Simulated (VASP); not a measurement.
Here is a VASP 6.6.1 calculation.

File INCAR:

```
SYSTEM = C
ALGO = Normal ; DIPOL = 0.5 0.5 0.386
EDIFF = 1E-6 ; ENCUT = 520
GGA = PE ; GGA_COMPAT = .FALSE.
IDIPOL = 3 ; ISIF = 2
ISMEAR = 0 ; IVDW = 12
LASPH = .TRUE. ; LCHARG = .TRUE.
LDIPOL = .TRUE. ; LELF = .TRUE.
LREAL = .FALSE. ; LVACPOTAV = .TRUE.
LVHAR = .TRUE. ; LWAVE = .FALSE.
NBANDS = 16 ; NELM = 120
NELMDL = -8 ; PREC = Accurate
SIGMA = 0.1
```

KPOINTS

```
k-points
0
G
  15 15 1
  0 0 0
```

POSCAR

```
C
1.0
    2.4657005876      0.0000000000      0.0000000000
   -1.2328502938      2.1353593470      0.0000000000
    0.0000000000      0.0000000000     17.5000000000
C
4
Direct
    0.3333333333      0.6666666667      0.2571428571
    0.6666666667      0.3333333333      0.2571428571
    0.6666666667      0.3333333333      0.5148571429
    0.3333333333      0.6666666667      0.5148571429
```

Potentials or basis: VASP PAW PBE potentials, release 64 (C).

Launch:

```console
$ cat potpaw_PBE.64/C/POTCAR > POTCAR
$ mpirun -np 1 vasp_std > vasp.out
```

Predict the dispersion energy per atom.

-0.100 eV.

What does it give for the largest force?

0.020 eV/Å.

Forces in eV/Å, atoms in the order of the input:
```
C    0.000  0.000  0.020
C    0.000  0.000  0.020
C    0.000  0.000 -0.020
C    0.000  0.000 -0.020
```

Caveat: the cell differs from its parent crystal (layers slid over each other).

Run time: the PBE+D3(BJ) single point behind this (4 atoms in its input) needed 95 s (wall time) on one MPI rank of Intel Xeon 8481C. The host was shared with other jobs, which can slow a run.
